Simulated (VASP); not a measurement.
# Rb: single point with PBEsol

Rb:

```
Rb
1.0
     0.00000    3.53000    3.53000
     3.53000    0.00000    3.53000
     3.53000    3.53000    0.00000
Rb
1
Direct
  0.00000 0.00000 0.00000
```

This isn't the form of Rb at room conditions, which is bcc.

```yaml
Program: VASP 6.6.1
Task: single point
Functional: PBEsol
Potentials_or_basis: VASP PAW PBE potentials, release 64 (Rb_sv)
Cutoff: 500 eV
k_mesh: 11 × 11 × 11
Occupations: fermi-dirac, width 0.05 eV
Spin: no spin polarisation
Dipole_correction: no
Further_INCAR_settings: ALGO = Normal; EDIFF = 1e-06; NBANDS = 10
```

* Pressure: 0.0 GPa
* Band gap on the k mesh: zero (an odd number of electrons rules out a gap without spin polarisation)

Levels at points of the mesh, in eV from the Fermi level:
```tsv
k point	band 3	band 4	band 5	band 6	band 7	band 8
(0.00, 0.00, 0.00)	-12.90	-12.90	-2.04	3.61	3.61	3.61
```

It took 50 s on 1 thread of Intel(R) Xeon(R) Processor (Emerald Rapids), with other jobs on the host, peak memory 0.22 GiB.

Caveat: the PAW data sets were made with another functional, which shifts forces and pressure a little.
